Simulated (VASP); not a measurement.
## Al4FeCo3: single point with PBE

Crystal: Al4FeCo3.

```
CELL_PARAMETERS angstrom
5.70847 0.00000 0.00000
0.00000 5.70847 0.00000
0.00000 0.00000 2.85748
ATOMIC_POSITIONS crystal
Al 0.74750 0.74750 0.00000
Al 0.74750 0.25250 0.00000
Al 0.25250 0.74750 0.00000
Al 0.25250 0.25250 0.00000
Fe 0.50000 0.50000 0.50000
Co 0.50000 0.00000 0.50000
Co 0.00000 0.50000 0.50000
Co 0.00000 0.00000 0.50000
```

```yaml
Program: VASP 6.6.1
Task: single point
Functional: PBE
Potentials_or_basis: VASP PAW PBE potentials, release 64 (Al, Fe, Co)
Cutoff: 520 eV
k_mesh: 8 × 8 × 14
Occupations: gaussian, width 0.1 eV
Spin: no spin polarisation
```

- Pressure: -0.1 GPa
- Largest force: 0.005 eV/Å
- Band gap on the k mesh: zero (an odd number of electrons rules out a gap without spin polarisation)

Forces in eV/Å, atoms in the order of the input:
```
Al   0.003  0.003  0.000
Al   0.003 -0.003  0.000
Al  -0.003  0.003  0.000
Al  -0.003 -0.003  0.000
Fe   0.000  0.000  0.000
Co   0.000  0.000  0.000
Co   0.000  0.000  0.000
Co   0.000  0.000  0.000
```

Levels at points of the mesh, in eV from the Fermi level:
```
           k point  band 21  band 22  band 23  band 24  band 25  band 26  band 27  band 28
(0.00, 0.00, 0.00)    -0.52    -0.31     0.01     0.01     0.13     0.59     0.89     2.94
(0.50, 0.00, 0.00)    -0.65    -0.52    -0.25     0.00     0.38     0.83     1.85     2.11
(0.50, 0.50, 0.00)    -0.89    -0.88    -0.26    -0.26     1.96     2.04     2.04     2.49
(0.00, 0.00, 0.50)    -0.17     0.03     0.03     0.29     0.39     0.98     2.78     2.78
(0.50, 0.00, 0.50)     0.04     0.28     0.37     0.54     0.54     0.68     0.72     1.06
(0.50, 0.50, 0.50)    -0.34    -0.28    -0.11    -0.11     0.52     0.52     0.58     1.36
```

Run time: 4.4 min on 1 thread of AMD EPYC 9R45 96-Core Processor (Zen 5) (shared host), peak memory 0.43 GiB.

Caveat: the run has no spin polarisation. Spin polarisation is off, so any magnetic state and its effect on volume and gap are missing.
